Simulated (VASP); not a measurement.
Input of a VASP 6.6.1 run:

File POSCAR:

```
HfS2
1.0
    3.5576900372      0.0000000000      0.0000000000
   -1.7788450186      3.0810499510      0.0000000000
    0.0000000000      0.0000000000      5.7607909907
Hf S
1 2
Direct
    0.0000000000      0.0000000000      0.0000000000
    0.3333333333      0.6666666667      0.2541768758
    0.6666666667      0.3333333333      0.7458231242
```

Contents of INCAR.step1:

```
SYSTEM = HfS2
PREC = Accurate ; ENCUT = 400
EDIFF = 1E-5 ; ISMEAR = 0
SIGMA = 0.01 ; LREAL = .False.
LASPH = .True. ; NELM = 120
ALGO = Normal ; ISIF = 2
LWAVE = .True. ; GGA = PE
NBANDS = 18 ; GGA_COMPAT = .False.
```

File INCAR.step2:

```
SYSTEM = HfS2
PREC = Accurate ; ENCUT = 400
EDIFF = 1E-6 ; ISMEAR = 0
SIGMA = 0.01 ; LREAL = .False.
LASPH = .True. ; NELM = 120
ALGO = Normal ; ISIF = 2
LWAVE = .False. ; LCHARG = .True.
GGA = PE ; LHFCALC = .True.
HFSCREEN = 0.2079 ; PRECFOCK = Normal
LELF = .True. ; LVHAR = .True.
ISTART = 1 ; NBANDS = 18
GGA_COMPAT = .False.
```

The input KPOINTS:

```
regular mesh
0
Gamma
  6 6 4
  0 0 0
```

Potentials or basis: VASP PAW PBE potentials, release 64 (Hf_pv, S).

The run is started by

```bash
$ cat potpaw_PBE.64/Hf_pv/POTCAR potpaw_PBE.64/S/POTCAR > POTCAR
$ cp INCAR.step1 INCAR
$ mpirun -np 1 vasp_std > vasp.out
$ cp INCAR.step2 INCAR
$ mpirun -np 1 vasp_std > vasp.out
```

Task: What does it give for the largest force?

Result: 0.199 eV/Å.

Task: Predict the pressure.

Result: 3.2 GPa.

Stress tensor (GPa, compression positive):
```
3.95 0.00 0.00
0.00 3.95 0.00
0.00 0.00 1.69
```

Caveat: the cell differs from its parent crystal (strain -2.0%); the cell stands under pressure; the PAW data sets were made with another functional, which shifts forces and pressure a little.

The HSE06 single point behind this (3 atoms in its input) took 78 min of wall time on one MPI rank of virtual AMD Turin. The host was shared, so the time is rough.
